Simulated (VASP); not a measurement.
# TiW14 (a cell with a defect) in VASP: single point with PBE

Aim: the single point of TiW14 (a cell with a defect) with PBE.

All numbers are computed with VASP 6.6.1; they aren't measurements. Logs are shortened: lines on timing, memory, paths and dates and some standing lists are left out, and cuts for length are marked.

## Step 1: The cell of the first run

The cell holds a defect, 15 atoms: a = 6.320 Å, b = 6.320 Å, c = 6.320 Å, α = 90.00°, β = 90.00°, γ = 90.00°.

## Step 2: Single point, PBE

INCAR

```
SYSTEM = TiW14
PREC = Accurate
ENCUT = 520
EDIFF = 1E-7
ISMEAR = 0
SIGMA = 0.05
LREAL = Auto
LASPH = .TRUE.
NELM = 80
ALGO = Normal
ISIF = 2
LWAVE = .FALSE.
LCHARG = .FALSE.
GGA = PE
NBANDS = 117
```

KPOINTS

```
regular mesh
0
G
  3 3 3
  0 0 0
```

POSCAR

```
TiW14
1.0
    6.3200000000      0.0000000000      0.0000000000
    0.0000000000      6.3200000000      0.0000000000
    0.0000000000      0.0000000000      6.3200000000
Ti W
1 14
Direct
    0.0072673364     -0.0067344949      0.0078912930
    0.4976476759      0.0000610707      0.0011860089
    0.0005231903      0.5028811345      0.0011782969
    0.0005756531      0.0000475789      0.4983035191
    0.2511928024      0.2542489969      0.2519749493
    0.4947554397      0.5058728750      0.0044221301
    0.4947508077     -0.0031810447      0.4953960176
    0.7500537975      0.2504375690      0.2495367305
    0.0037886496      0.5058179888      0.4953692404
    0.2489324792      0.2504363108      0.7507480353
    0.4985411853      0.5020639060      0.4991891637
    0.7463898939      0.7492377182      0.2519585436
    0.7474959953      0.2530452228      0.7481650827
    0.2512542493      0.7492549730      0.7470652900
    0.7500305444      0.7516122950      0.7507362990
```

Potentials or basis: VASP PAW PBE potentials, release 64 (Ti_sv, W_sv).

On the command line:

```console
$ cat potpaw_PBE.64/Ti_sv/POTCAR potpaw_PBE.64/W_sv/POTCAR > POTCAR
$ mpirun -np 1 vasp_std > vasp.out
```

OUTCAR:

```text
SYSTEM = TiW14
   PREC = Accurate
   ENCUT = 520
   EDIFF = 1E-7
   ISMEAR = 0
   LREAL = Auto
   LASPH = .TRUE.
   NELM = 80
   ISIF = 2
   GGA = PE

 ion  position               nearest neighbor table
   1  0.007  0.993  0.008-  14 2.73  12 2.73   5 2.73  10 2.76   8 2.76  15 2.76  13 2.84   2 3.10
                             3 3.10   4 3.10
   2  0.498  0.000  0.001-  10 2.73  12 2.74   8 2.74  15 2.74  14 2.74   5 2.74  13 2.76   1 3.10
                             6 3.12   7 3.12   7 3.20   6 3.20
   3  0.001  0.503  0.001-  15 2.74   5 2.74  14 2.74   8 2.74  10 2.74  12 2.74  13 2.76   1 3.10
                             9 3.12   6 3.12   6 3.20   9 3.20
   4  0.001  0.000  0.498-   8 2.74  14 2.74  10 2.74   5 2.74  12 2.74  15 2.74  13 2.76   1 3.10
                             7 3.12   9 3.12   9 3.20   7 3.20
   5  0.251  0.254  0.252-  11 2.71   9 2.71   6 2.71   7 2.72   1 2.73   3 2.74   4 2.74   2 2.74
                            10 3.15   8 3.15   8 3.17  10 3.17
   6  0.495  0.506  0.004-  12 2.71   5 2.71  14 2.72  15 2.75  10 2.76   8 2.76  13 2.78   2 3.12
                             3 3.12  11 3.13  11 3.19   3 3.20   2 3.20
   7  0.495  0.997  0.495-  12 2.71  14 2.71   5 2.72   8 2.75  10 2.75  15 2.76  13 2.78   4 3.12
                             2 3.12  11 3.13  11 3.19   2 3.20   4 3.20
   8  0.750  0.250  0.250-   4 2.74   2 2.74   3 2.74  11 2.75   7 2.75   9 2.76   6 2.76   1 2.76
                            13 3.15  12 3.15   5 3.15   5 3.17  12 3.17  13 3.17
   9  0.004  0.506  0.495-   5 2.71  14 2.71  12 2.72  15 2.75   8 2.76  10 2.76  13 2.78   3 3.12
                             4 3.12  11 3.13  11 3.19   4 3.20   3 3.20
  10  0.249  0.250  0.751-   2 2.73   4 2.74   3 2.74  11 2.75   7 2.75   6 2.76   9 2.76   1 2.76
                            13 3.15   5 3.15  14 3.15  14 3.17   5 3.17  13 3.17
  11  0.499  0.502  0.499-  12 2.71  14 2.71   5 2.71  13 2.73  15 2.75   8 2.75  10 2.75   9 3.13
                             7 3.13   6 3.13   6 3.19   7 3.19   9 3.19
  12  0.746  0.749  0.252-  11 2.71   6 2.71   7 2.71   9 2.72   1 2.73   2 2.74   3 2.74   4 2.74
                            15 3.15   8 3.15   8 3.17  15 3.17
  13  0.747  0.253  0.748-  11 2.73   2 2.76   3 2.76   4 2.76   7 2.78   6 2.78   9 2.78   1 2.84
                            10 3.15  15 3.15   8 3.15   8 3.17  15 3.17  10 3.17
  14  0.251  0.749  0.747-  11 2.71   9 2.71   7 2.71   6 2.72   1 2.73   4 2.74   3 2.74   2 2.74
                            15 3.15  10 3.15  10 3.17  15 3.17
  15  0.750  0.752  0.751-   3 2.74   2 2.74   4 2.74  11 2.75   6 2.75   9 2.75   7 2.76   1 2.76
                            13 3.15  14 3.15  12 3.15  12 3.17  14 3.17  13 3.17

  LATTYP: Found a simple cubic cell.
 ALAT       =     6.3200000000

  Lattice vectors:

 A1 = (   6.3200000000,   0.0000000000,   0.0000000000)
 A2 = (   0.0000000000,   6.3200000000,   0.0000000000)
 A3 = (   0.0000000000,   0.0000000000,   6.3200000000)

Analysis of symmetry for initial positions (statically):
=====================================================================
 Subroutine PRICEL returns:
 Original cell was already a primitive cell.

 Routine SETGRP: Setting up the symmetry group for a
 simple cubic supercell.

 Subroutine GETGRP returns: Found  1 space group operations
 (whereof  1 operations were pure point group operations)
 out of a pool of 48 trial point group operations.

The static configuration has the point symmetry C_1 .

Analysis of symmetry for dynamics (positions and initial velocities):
=====================================================================
 Subroutine PRICEL returns:
 Original cell was already a primitive cell.

 Routine SETGRP: Setting up the symmetry group for a
 simple cubic supercell.

 Subroutine GETGRP returns: Found  1 space group operations
 (whereof  1 operations were pure point group operations)
 out of a pool of 48 trial point group operations.

The dynamic configuration has the point symmetry C_1 .

 Subroutine INISYM returns: Found  1 space group operations
 (whereof  1 operations are pure point group operations),
 and found     1 'primitive' translations

----------------------------------------------------------------------------------------

                                     Primitive cell

  volume of cell :     252.4360

  direct lattice vectors                    reciprocal lattice vectors
     6.320000000  0.000000000  0.000000000     0.158227848  0.000000000  0.000000000
     0.000000000  6.320000000  0.000000000     0.000000000  0.158227848  0.000000000
     0.000000000  0.000000000  6.320000000     0.000000000  0.000000000  0.158227848

  length of vectors
     6.320000000  6.320000000  6.320000000     0.158227848  0.158227848  0.158227848

  position of ions in fractional coordinates (direct lattice)
     0.007267336  0.993265505  0.007891293
     0.497647676  0.000061071  0.001186009
     0.000523190  0.502881135  0.001178297
     0.000575653  0.000047579  0.498303519
     0.251192802  0.254248997  0.251974949
     0.494755440  0.505872875  0.004422130
     0.494750808  0.996818955  0.495396018
     0.750053798  0.250437569  0.249536730
     0.003788650  0.505817989  0.495369240
     0.248932479  0.250436311  0.750748035
     0.498541185  0.502063906  0.499189164
     0.746389894  0.749237718  0.251958544
     0.747495995  0.253045223  0.748165083
     0.251254249  0.749254973  0.747065290
     0.750030544  0.751612295  0.750736299

  ion indices of the primitive-cell ions
   primitive index   ion index
                 1           1
                 2           2
                 3           3
                 4           4
                 5           5
                 6           6
                 7           7
                 8           8
                 9           9
                10          10
                11          11
                12          12
                13          13
                14          14
                15          15

----------------------------------------------------------------------------------------

 KPOINTS: regular mesh

Automatic generation of k-mesh.
 Grid dimensions read from file:
 generate k-points for:    3    3    3

 Generating k-lattice:

  Cartesian coordinates                     Fractional coordinates (reciprocal lattice)
     0.052742616  0.000000000  0.000000000     0.333333333  0.000000000  0.000000000
     0.000000000  0.052742616  0.000000000     0.000000000  0.333333333  0.000000000
     0.000000000  0.000000000  0.052742616     0.000000000  0.000000000  0.333333333

  Length of vectors
     0.052742616  0.052742616  0.052742616

  Shift w.r.t. Gamma in fractional coordinates (k-lattice)
     0.000000000  0.000000000  0.000000000

 Subroutine IBZKPT returns following result:
 ===========================================

 Found     14 irreducible k-points:

 Following reciprocal coordinates:
            Coordinates               Weight
  0.000000  0.000000  0.000000      1.000000
  0.333333  0.000000  0.000000      2.000000
  0.000000  0.333333  0.000000      2.000000
  0.000000  0.000000  0.333333      2.000000
  0.333333  0.333333  0.000000      2.000000
  0.000000  0.333333  0.333333      2.000000
  0.333333  0.000000  0.333333      2.000000
 -0.333333  0.333333  0.000000      2.000000
 -0.333333  0.000000  0.333333      2.000000
  0.000000 -0.333333  0.333333      2.000000
  0.333333  0.333333  0.333333      2.000000
 -0.333333  0.333333  0.333333      2.000000
 -0.333333 -0.333333  0.333333      2.000000
  0.333333 -0.333333  0.333333      2.000000
   k-points           NKPTS =     14   k-points in BZ     NKDIM =     14   number of bands    NBANDS=    117
   number of dos      NEDOS =    301   number of ions     NIONS =     15
   total plane-waves  NPLWV = 110592
   dimension x,y,z NGX =    48 NGY =   48 NGZ =   48
   dimension x,y,z NGXF=    96 NGYF=   96 NGZF=   96
   ions per type =               1  14
   NGX,Y,Z   is equivalent  to a cutoff of  12.63, 12.63, 12.63 a.u.
   NGXF,Y,Z  is equivalent  to a cutoff of  25.25, 25.25, 25.25 a.u.
 SYSTEM =  TiW14
   PREC   = accura    normal or accurate (medium, high low for compatibility)
   ISTART =      0    job   : 0-new  1-cont  2-samecut
   ICHARG =      2    charge: 1-file 2-atom 10-const
   ISPIN  =      1    spin polarized calculation?
   LNONCOLLINEAR =      F non collinear calculations
   LSORBIT =      F    spin-orbit coupling
   LASPH  =      T    aspherical Exc in radial PAW
   ENCUT  =  520.0 eV  38.22 Ry    6.18 a.u.  11.75 11.75 11.75*2*pi/ulx,y,z
   NELM   =     80;   NELMIN=  2; NELMDL= -5     # of ELM steps
   EDIFF  = 0.1E-06   stopping-criterion for ELM
   LREAL  =      T    real-space projection
   EDIFFG = 0.1E-05   stopping-criterion for IOM
   NSW    =      0    number of steps for IOM
   IBRION =     -1    ionic relax: 0-MD 1-quasi-New 2-CG
   NFREE  =      0    steps in history (QN), initial steepest desc. (CG)
   ISIF   =      2    stress and relaxation
   ISYM   =      2    0-nonsym 1-usesym 2-fastsym
   POTIM  = 0.5000    time-step for ionic-motion
   TEBEG  =    0.0;   TEEND  =   0.0 temperature during run
   PSTRESS=    0.0 pullay stress
   NELECT =     208.0000    total number of electrons
   NUPDOWN=      -1.0000    fix difference up-down
   EMIN   =  10.00;   EMAX   =-10.00  energy-range for DOS
   EFERMI =   0.00;   METHOD = LEGACY
   ISMEAR =     0;   SIGMA  =   0.05  broadening in eV -4-tet -1-fermi 0-gaus
   EFERMI_NEDOS =   21; number of points for ismear=-14 and -15
   IALGO  =     38    algorithm
   IMIX   =      4    mixing-type and parameters
     AMIX     =   0.40;   BMIX     =  1.00
     AMIX_MAG =   1.60;   BMIX_MAG =  1.00
  volume/ion in A,a.u.               =      16.83       113.57
  Fermi-wavevector in a.u.,A,eV,Ry     =   1.534778  2.900310 32.049110  2.355543
  Thomas-Fermi vector in A             =   2.641658
   LORBIT       =      0    0 simple, 1 ext, 2 COOP (PROOUT), +10 PAW based schemes
   GGA     = PE    functional components
   LHFCALC =     F    Hartree Fock is set to
   AEXX    =    0.0000 exact exchange contribution
   IVDW    =     0    specifies the selected vdW correction
   LEPSILON=     F    determine dielectric tensor
   LRPA    =     F    only Hartree local field effects (RPA)
 non-spin polarized calculation
 Gauss-broadening in eV      SIGMA  =   0.05
  energy-cutoff  :      520.00
  volume of cell :      252.44
 maximum number of plane-waves:      6859
   NGX = 23   NGY = 23   NGZ = 23

 number of electron     208.0000008 magnetization

 Free energy of the ion-electron system (eV)
  ---------------------------------------------------
  ext. energy  EPLUGINS =         0.00000000
  ---------------------------------------------------
  free energy    TOTEN  =      -186.31266306 eV

  energy without entropy =     -186.30138010  energy(sigma->0) =     -186.30702158

 E-fermi :  10.0880     XC(G=0): -13.1153

 val. band max:       10.0599467926   @ k =   0.0000   0.0000   0.0000
 cond. band min:      10.1224057534   @ k =  -0.3333   0.0000   0.3333
 fundamental gap:      0.0624589608
 Fermi energy:        10.0879559171

 k-point     1 :       0.0000    0.0000    0.0000
  band No.  band energies     occupation
      1     -63.7786      2.00000
      2     -63.7328      2.00000
      3     -63.7162      2.00000
      4     -63.7161      2.00000
      5     -63.6878      2.00000
      6     -63.6820      2.00000
[... 108 lines left out ...]
    115      11.9200      0.00000
    116      11.9201      0.00000
[... 1545 lines left out ...]
    115      12.1559      0.00000
    116      12.5374      0.00000
 [bands above 116 left out]

------------------------ aborting loop because EDIFF is reached ----------------------------------------

  FORCE on cell =-STRESS in cart. coord.  units (eV):
  Direction    XX          YY          ZZ          XY          YZ          ZX
  --------------------------------------------------------------------------------------
  -------------------------------------------------------------------------------------
  Total       -0.2568379     -0.2525404     -0.2526006      0.5047225      0.5124354     -0.5117346
  in kB       -1.6301160     -1.6028401     -1.6032224      3.2034064      3.2523592     -3.2479114
  external PRESSURE =      -1.6120595 kB  Pullay stress =       0.0000000 kB

 VOLUME and BASIS-vectors are now :
 -----------------------------------------------------------------------------
  energy-cutoff  :      520.00
  volume of cell :      252.44
      direct lattice vectors                 reciprocal lattice vectors
     6.320000000  0.000000000  0.000000000     0.158227848  0.000000000  0.000000000
     0.000000000  6.320000000  0.000000000     0.000000000  0.158227848  0.000000000
     0.000000000  0.000000000  6.320000000     0.000000000  0.000000000  0.158227848

 POSITION                                       TOTAL-FORCE (eV/Angst)
 -----------------------------------------------------------------------------------
      0.04593      6.27744      0.04987        -0.011859      0.008057     -0.003852
      3.14513      0.00039      0.00750         0.005177     -0.003239      0.003548
      0.00331      3.17821      0.00745         0.001425     -0.004234      0.001942
      0.00364      0.00030      3.14928        -0.002321     -0.004144      0.006218
      1.58754      1.60685      1.59248        -0.001902     -0.011414     -0.016482
      3.12685      3.19712      0.02795        -0.003498     -0.003523      0.007378
      3.12683      6.29990      3.13090        -0.000787     -0.007503     -0.000977
      4.74034      1.58277      1.57707         0.008157     -0.004703     -0.003624
      0.02394      3.19677      3.13073         0.002689      0.001243      0.002692
      1.57325      1.58276      4.74473        -0.007124     -0.004450      0.007599
      3.15078      3.17304      3.15488        -0.012562      0.007987     -0.011066
      4.71718      4.73518      1.59238         0.007180      0.015906     -0.013266
      4.72417      1.59925      4.72840         0.012568     -0.012818      0.008948
      1.58793      4.73529      4.72145        -0.010033      0.012551      0.003273
      4.74019      4.75019      4.74465         0.012891      0.010283      0.007669
 -----------------------------------------------------------------------------------
    total drift:                                0.001202     -0.006539      0.004603

  FREE ENERGIE OF THE ION-ELECTRON SYSTEM (eV)
  ---------------------------------------------------
  free  energy   TOTEN  =      -186.3126630572 eV

  energy  without entropy=     -186.3013801000  energy(sigma->0) =     -186.30702158
```

Wall time 16 min (1 thread of Intel Xeon (Emerald Rapids), shared host); peak memory 0.48 GiB.

Results:

| Quantity | Value |
| --- | --- |
| Free energy | -186.3127 eV |
| Pressure | -0.2 GPa |
| Largest force | 0.022 eV/Å |
| Band gap on the k mesh | zero (bands 104 and 105 overlap by 0.90 eV) |

Forces in eV/Å, atoms in the order of the input:
```
Ti  -0.012  0.008 -0.004
W    0.005 -0.003  0.004
W    0.001 -0.004  0.002
W   -0.002 -0.004  0.006
W   -0.002 -0.011 -0.016
W   -0.003 -0.004  0.007
W   -0.001 -0.008 -0.001
W    0.008 -0.005 -0.004
W    0.003  0.001  0.003
W   -0.007 -0.004  0.008
W   -0.013  0.008 -0.011
W    0.007  0.016 -0.013
W    0.013 -0.013  0.009
W   -0.010  0.013  0.003
W    0.013  0.010  0.008
```

Levels at points of the mesh, in eV from the Fermi level:
```tsv
k point	band 102	band 103	band 104	band 105	band 106	band 107
(0.00, 0.00, 0.00)	-0.03	0.28	0.29	0.35	1.13	1.13
```

Caveat: spin-orbit coupling is left out, which moves the levels of the heavy elements.

The gap in the log of VASP goes by the Fermi energy; the results here count the filled bands.